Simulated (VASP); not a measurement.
# TaPtS3 (Pm-3m) in VASP: a series of runs

The runs below take TaPtS3 through relaxation of cell and atoms, single point, with PBE.

Everything below comes from runs of VASP 6.6.1. Logs are shortened: lines on timing, memory, paths and dates and some standing lists are left out, and cuts for length are marked.

**1. The cell of the first run**

Symmetry: Pm-3m, No. 221, cubic system. The conventional cell has a = 4.378 Å, b = 4.378 Å, c = 4.378 Å, α = 90.00°, β = 90.00°, γ = 90.00°. Within 2.9 Å of Ta (site symmetry m-3m) lie 6 S at 2.19 Å. Pt (site symmetry m-3m) has 12 S at 3.10 Å and 8 Ta at 3.79 Å within 4.1 Å. Within 2.9 Å of S (site symmetry 4/mmm) lie 2 Ta at 2.19 Å.

The cell was generated, and may not be a known phase.

**2. Relaxation of cell and atoms, PBE**

Input file INCAR:

```
PREC = Accurate ; ENCUT = 500
EDIFF = 1E-7 ; ISMEAR = 0
SIGMA = 0.1 ; LREAL = False
LASPH = True ; NELM = 120
ALGO = Normal ; ISIF = 3
LWAVE = False ; LCHARG = False
GGA = PE ; IBRION = 2
NSW = 90 ; EDIFFG = -0.04
GGA_COMPAT = False ; NELMIN = 4
```

Input file KPOINTS:

```
Automatic mesh
0
Gamma
  4 4 4
```

Input file POSCAR:

```
TaPtS3
1.0
    4.3783961700      0.0000000000      0.0000000000
    0.0000000000      4.3783961700      0.0000000000
    0.0000000000      0.0000000000      4.3783961700
Ta Pt S
1 1 3
Direct
    0.5000000000      0.5000000000      0.5000000000
    0.0000000000      0.0000000000      0.0000000000
    0.5000000000      0.5000000000      0.0000000000
    0.5000000000      0.0000000000      0.5000000000
    0.0000000000      0.5000000000      0.5000000000
```

Potentials or basis: VASP PAW PBE potentials, release 64 (Ta_pv, Pt, S).

Started as:

```console
cat potpaw_PBE.64/Ta_pv/POTCAR potpaw_PBE.64/Pt/POTCAR potpaw_PBE.64/S/POTCAR > POTCAR
mpirun -np 1 vasp_std > vasp.out
```

OUTCAR:

```text
PREC = Accurate
   ENCUT = 500
   EDIFF = 1E-7
   ISMEAR = 0
   LREAL = False
   LASPH = True
   NELM = 120
   ISIF = 3
   GGA = PE
   IBRION = 2
   NSW = 90
   EDIFFG = -0.04
   NELMIN = 4

 ion  position               nearest neighbor table
   1  0.500  0.500  0.500-   3 2.19   4 2.19   5 2.19   3 2.19   4 2.19   5 2.19
   2  0.000  0.000  0.000-   3 3.10   4 3.10   5 3.10   4 3.10   5 3.10   3 3.10   5 3.10   5 3.10
                             3 3.10   4 3.10   4 3.10   3 3.10
   3  0.500  0.500  0.000-   1 2.19   1 2.19   2 3.10   2 3.10   2 3.10   2 3.10
   4  0.500  0.000  0.500-   1 2.19   1 2.19   2 3.10   2 3.10   2 3.10   2 3.10
   5  0.000  0.500  0.500-   1 2.19   1 2.19   2 3.10   2 3.10   2 3.10   2 3.10

  LATTYP: Found a simple cubic cell.
 ALAT       =     4.3783961700

  Lattice vectors:

 A1 = (   4.3783961700,   0.0000000000,   0.0000000000)
 A2 = (   0.0000000000,   4.3783961700,   0.0000000000)
 A3 = (   0.0000000000,   0.0000000000,   4.3783961700)

Analysis of symmetry for initial positions (statically):
=====================================================================
 Subroutine PRICEL returns:
 Original cell was already a primitive cell.

 Routine SETGRP: Setting up the symmetry group for a
 simple cubic supercell.

 Subroutine GETGRP returns: Found 48 space group operations
 (whereof 48 operations were pure point group operations)
 out of a pool of 48 trial point group operations.

The static configuration has the point symmetry O_h .

Analysis of symmetry for dynamics (positions and initial velocities):
=====================================================================
 Subroutine PRICEL returns:
 Original cell was already a primitive cell.

 Routine SETGRP: Setting up the symmetry group for a
 simple cubic supercell.

 Subroutine GETGRP returns: Found 48 space group operations
 (whereof 48 operations were pure point group operations)
 out of a pool of 48 trial point group operations.

The dynamic configuration has the point symmetry O_h .

 Subroutine INISYM returns: Found 48 space group operations
 (whereof 48 operations are pure point group operations),
 and found     1 'primitive' translations

----------------------------------------------------------------------------------------

                                     Primitive cell

  volume of cell :      83.9354

  direct lattice vectors                    reciprocal lattice vectors
     4.378396170  0.000000000  0.000000000     0.228394134  0.000000000  0.000000000
     0.000000000  4.378396170  0.000000000     0.000000000  0.228394134  0.000000000
     0.000000000  0.000000000  4.378396170     0.000000000  0.000000000  0.228394134

  length of vectors
     4.378396170  4.378396170  4.378396170     0.228394134  0.228394134  0.228394134

  position of ions in fractional coordinates (direct lattice)
     0.500000000  0.500000000  0.500000000
     0.000000000  0.000000000  0.000000000
     0.500000000  0.500000000  0.000000000
     0.500000000  0.000000000  0.500000000
     0.000000000  0.500000000  0.500000000

  ion indices of the primitive-cell ions
   primitive index   ion index
                 1           1
                 2           2
                 3           3
                 4           4
                 5           5

----------------------------------------------------------------------------------------

 KPOINTS: Automatic mesh

Automatic generation of k-mesh.
 Grid dimensions read from file:
 generate k-points for:    4    4    4

 Generating k-lattice:

  Cartesian coordinates                     Fractional coordinates (reciprocal lattice)
     0.057098533  0.000000000  0.000000000     0.250000000  0.000000000  0.000000000
     0.000000000  0.057098533  0.000000000     0.000000000  0.250000000  0.000000000
     0.000000000  0.000000000  0.057098533     0.000000000  0.000000000  0.250000000

  Length of vectors
     0.057098533  0.057098533  0.057098533

  Shift w.r.t. Gamma in fractional coordinates (k-lattice)
     0.000000000  0.000000000  0.000000000

 Subroutine IBZKPT returns following result:
 ===========================================

 Found     10 irreducible k-points:

 Following reciprocal coordinates:
            Coordinates               Weight
  0.000000  0.000000  0.000000      1.000000
  0.250000  0.000000  0.000000      6.000000
  0.500000  0.000000  0.000000      3.000000
  0.250000  0.250000  0.000000     12.000000
  0.500000  0.250000  0.000000     12.000000
  0.500000  0.500000  0.000000      3.000000
  0.250000  0.250000  0.250000      8.000000
  0.500000  0.250000  0.250000     12.000000
  0.500000  0.500000  0.250000      6.000000
  0.500000  0.500000  0.500000      1.000000
   k-points           NKPTS =     10   k-points in BZ     NKDIM =     10   number of bands    NBANDS=     23
   number of dos      NEDOS =    301   number of ions     NIONS =      5
   total plane-waves  NPLWV =  32768
   dimension x,y,z NGX =    32 NGY =   32 NGZ =   32
   dimension x,y,z NGXF=    64 NGYF=   64 NGZF=   64
   ions per type =               1   1   3
   NGX,Y,Z   is equivalent  to a cutoff of  12.15, 12.15, 12.15 a.u.
   NGXF,Y,Z  is equivalent  to a cutoff of  24.30, 24.30, 24.30 a.u.
 SYSTEM =  unknown system
   PREC   = accura    normal or accurate (medium, high low for compatibility)
   ISTART =      0    job   : 0-new  1-cont  2-samecut
   ICHARG =      2    charge: 1-file 2-atom 10-const
   ISPIN  =      1    spin polarized calculation?
   LNONCOLLINEAR =      F non collinear calculations
   LSORBIT =      F    spin-orbit coupling
   LASPH  =      T    aspherical Exc in radial PAW
   ENCUT  =  500.0 eV  36.75 Ry    6.06 a.u.   7.98  7.98  7.98*2*pi/ulx,y,z
   NELM   =    120;   NELMIN=  4; NELMDL= -5     # of ELM steps
   EDIFF  = 0.1E-06   stopping-criterion for ELM
   LREAL  =      F    real-space projection
   EDIFFG = -.4E-01   stopping-criterion for IOM
   NSW    =     90    number of steps for IOM
   IBRION =      2    ionic relax: 0-MD 1-quasi-New 2-CG
   NFREE  =      1    steps in history (QN), initial steepest desc. (CG)
   ISIF   =      3    stress and relaxation
   ISYM   =      2    0-nonsym 1-usesym 2-fastsym
   POTIM  = 0.5000    time-step for ionic-motion
   TEBEG  =    0.0;   TEEND  =   0.0 temperature during run
   PSTRESS=    0.0 pullay stress
   NELECT =      39.0000    total number of electrons
   NUPDOWN=      -1.0000    fix difference up-down
   EMIN   =  10.00;   EMAX   =-10.00  energy-range for DOS
   EFERMI =   0.00;   METHOD = LEGACY
   ISMEAR =     0;   SIGMA  =   0.10  broadening in eV -4-tet -1-fermi 0-gaus
   EFERMI_NEDOS =   21; number of points for ismear=-14 and -15
   IALGO  =     38    algorithm
   IMIX   =      4    mixing-type and parameters
     AMIX     =   0.40;   BMIX     =  1.00
     AMIX_MAG =   1.60;   BMIX_MAG =  1.00
  volume/ion in A,a.u.               =      16.79       113.28
  Fermi-wavevector in a.u.,A,eV,Ry     =   1.267987  2.396147 21.875309  1.607790
  Thomas-Fermi vector in A             =   2.401105
   LORBIT       =      0    0 simple, 1 ext, 2 COOP (PROOUT), +10 PAW based schemes
   GGA     = PE    functional components
   LHFCALC =     F    Hartree Fock is set to
   AEXX    =    0.0000 exact exchange contribution
   IVDW    =     0    specifies the selected vdW correction
   LEPSILON=     F    determine dielectric tensor
   LRPA    =     F    only Hartree local field effects (RPA)
 conjugate gradient relaxation of ions
 non-spin polarized calculation
 Gauss-broadening in eV      SIGMA  =   0.10
  energy-cutoff  :      500.00
  volume of cell :       83.94
 maximum number of plane-waves:      2176
 NGX is ok and might be reduce to    32

--------------------------------------- Ionic step        1  -------------------------------------------

 number of electron      38.9999994 magnetization

 Free energy of the ion-electron system (eV)
  ---------------------------------------------------
  ext. energy  EPLUGINS =         0.00000000
  ---------------------------------------------------
  free energy    TOTEN  =       -26.27291626 eV

  energy without entropy =      -26.24465780  energy(sigma->0) =      -26.25878703

------------------------ aborting loop because EDIFF is reached ----------------------------------------

  FORCE on cell =-STRESS in cart. coord.  units (eV):
  Direction    XX          YY          ZZ          XY          YZ          ZX
  --------------------------------------------------------------------------------------
  -------------------------------------------------------------------------------------
  Total       20.2253091     20.2253091     20.2253091     -0.0000000     -0.0000000      0.0000000
  in kB      386.0651362    386.0651362    386.0651362     -0.0000000     -0.0000000      0.0000000
  external PRESSURE =     386.0651362 kB  Pullay stress =       0.0000000 kB
[... 24 lines left out ...]
  energy  without entropy=      -26.2446577973  energy(sigma->0) =      -26.25878703

--------------------------------------- Ionic step        2  -------------------------------------------

 number of electron      39.0000028 magnetization

 E-fermi :   1.6714     XC(G=0):  -8.8342

 val. band max:        1.6685227514   @ k =   0.5000   0.2500   0.2500
 cond. band min:       1.6719807437   @ k =   0.2500   0.2500   0.2500
 fundamental gap:      0.0034579923
 Fermi energy:         1.6713790083

 k-point     1 :       0.0000    0.0000    0.0000
  band No.  band energies     occupation
      1     -34.3135      2.00000
      2     -34.3135      2.00000
      3     -34.3135      2.00000
      4     -10.8333      2.00000
      5      -9.9075      2.00000
      6      -9.9075      2.00000
[... 363 lines left out ...]
  energy  without entropy=      -28.4649394065  energy(sigma->0) =      -28.48756118

--------------------------------------- Ionic step        5  -------------------------------------------

 number of electron      38.9999994 magnetization

 Free energy of the ion-electron system (eV)
  ---------------------------------------------------
  ext. energy  EPLUGINS =         0.00000000
  ---------------------------------------------------
  free energy    TOTEN  =       -28.51044050 eV

  energy without entropy =      -28.46551154  energy(sigma->0) =      -28.48797602

 E-fermi :   4.3165     XC(G=0): -10.1999

 val. band max:        4.2553587695   @ k =   0.0000   0.0000   0.0000
 cond. band min:       4.3231418469   @ k =   0.5000   0.2500   0.0000
 fundamental gap:      0.0677830775
 Fermi energy:         4.3164741150

 k-point     1 :       0.0000    0.0000    0.0000
  band No.  band energies     occupation
      1     -30.7994      2.00000
      2     -30.7994      2.00000
      3     -30.7994      2.00000
      4      -9.6207      2.00000
      5      -8.0858      2.00000
      6      -8.0858      2.00000
[... 281 lines left out ...]
  FREE ENERGIE OF THE ION-ELECTRON SYSTEM (eV)
  ---------------------------------------------------
  free  energy   TOTEN  =       -28.5104405043 eV

  energy  without entropy=      -28.4655115445  energy(sigma->0) =      -28.48797602

 reached required accuracy - stopping structural energy minimisation
```

Wall time 3 min (1 thread of Intel Xeon 8481C, shared host); peak memory 0.19 GiB.

Results:

```
Free energy                           : -28.5104 eV
Relaxed volume                        : 21.35 Å³/atom
Relaxed cell                          : a = 4.744 Å, b = 4.744 Å, c = 4.744 Å, α = 90.00°, β = 90.00°, γ = 90.00°
Space group after relaxing (to 0.1 Å) : Pm-3m (No. 221)
Energy gained by relaxing             : 447.5 meV/atom
Ionic steps                           : 5
Pressure after relaxing               : 0.1 GPa
```

Step by step:
```
step  energy change (eV)  largest force (eV/Å)  pressure (GPa)  volume (Å³)
   1              0.0000                0.0000           38.61        83.94
   2             -0.0887                0.0000          -14.42       143.29
   3             -2.2331                0.0000           -1.11       108.22
   4             -2.2373                0.0000           -0.30       107.28
   5             -2.2375                0.0000            0.15       106.77
```

Final structure:
```
CELL_PARAMETERS angstrom
4.74409 0.00000 0.00000
0.00000 4.74409 0.00000
0.00000 0.00000 4.74409
ATOMIC_POSITIONS crystal
Ta 0.50000 0.50000 0.50000
Pt 0.00000 0.00000 0.00000
S 0.50000 0.50000 0.00000
S 0.50000 0.00000 0.50000
S 0.00000 0.50000 0.50000
```

Levels at points of the mesh, in eV from the Fermi level:
| k point | band 15 | band 16 | band 17 | band 18 | band 19 | band 20 | band 21 | band 22 | band 23 |
| --- | --- | --- | --- | --- | --- | --- | --- | --- | --- |
| (0.00, 0.00, 0.00) | -1.28 | -1.11 | -1.11 | -0.77 | -0.77 | -0.77 | -0.06 | -0.06 | -0.06 |
| (0.50, 0.00, 0.00) | -1.42 | -0.98 | -0.84 | -0.39 | 0.05 | 0.14 | 0.14 | 2.22 | 2.33 |
| (0.50, 0.50, 0.00) | -1.09 | -0.87 | -0.83 | -0.37 | -0.37 | 0.41 | 1.05 | 2.74 | 2.74 |
| (0.50, 0.50, 0.50) | -0.88 | -0.79 | -0.79 | -0.59 | 0.02 | 0.02 | 0.02 | 3.09 | 3.09 |

Caveat: the volume moved by over 15 % at a fixed basis, so the end points are rough; the highest band is partly filled, so the run has too few bands; spin-orbit coupling is left out, which moves the levels of the heavy elements.

**3. Single point, PBE**

This run uses another cell than the first one, of 21.41 Å³/atom.

Input file INCAR:

```
PREC     = Accurate       # precision mode
ENCUT    = 500            # plane-wave cutoff, eV
EDIFF    = 1E-6           # SCF threshold, eV
ISMEAR   = 0              # smearing method
SIGMA    = 0.1            # smearing width, eV
LREAL    = False          # projectors in reciprocal space
LASPH    = True           # aspherical terms in the spheres
NELM     = 120            # most SCF steps
ALGO     = Normal         # electronic algorithm
ISIF     = 2              # what is computed and relaxed
LWAVE    = False          # write WAVECAR
LCHARG   = True           # write CHGCAR
GGA      = PE             # functional
LELF     = True           # ELF
LVHAR    = True         
NBANDS   = 28             # bands
GGA_COMPAT= False
```

Input file KPOINTS:

```
regular mesh
0
Gamma
  8 8 8
```

POSCAR, as its differences from that of step 2:

```diff
@@ -2,5 +2,5 @@
 1.0
-    4.3783961700      0.0000000000      0.0000000000
-    0.0000000000      4.3783961700      0.0000000000
-    0.0000000000      0.0000000000      4.3783961700
+    4.7479414515      0.0000000000      0.0000000000
+    0.0000000000      4.7479414515      0.0000000000
+    0.0000000000      0.0000000000      4.7479414515
 Ta Pt S
```

Potentials or basis: VASP PAW PBE potentials, release 64 (Ta_pv, Pt, S).

Started as:

```console
cat potpaw_PBE.64/Ta_pv/POTCAR potpaw_PBE.64/Pt/POTCAR potpaw_PBE.64/S/POTCAR > POTCAR
mpirun -np 1 vasp_std > vasp.out
```

Run time: 67 s. Hardware: 1 thread of Intel Xeon (Emerald Rapids), shared host; peak memory 0.27 GiB.

The run converged. Its results:

| Property | Result |
| --- | --- |
| Free energy | -28.5440 eV |
| Pressure | 0.0 GPa |
| Band gap on the k mesh | zero (an odd number of electrons rules out a gap without spin polarisation) |

Levels at points of the mesh, in eV from the Fermi level:
```
           k point  band 17  band 18  band 19  band 20  band 21  band 22
(0.00, 0.00, 0.00)    -1.08    -0.87    -0.87    -0.87    -0.49    -0.15
(0.50, 0.00, 0.00)    -0.80    -0.53     0.05     0.13     0.13     2.17
(0.50, 0.50, 0.00)    -0.79    -0.35    -0.35     0.36     1.01     2.60
(0.50, 0.50, 0.50)    -0.75    -0.58    -0.06    -0.06    -0.06     2.94
```

Caveat: spin-orbit coupling is left out, which moves the levels of the heavy elements; an odd number of electrons without spin polarisation forces a metal; a magnetic or distorted state may lie lower.
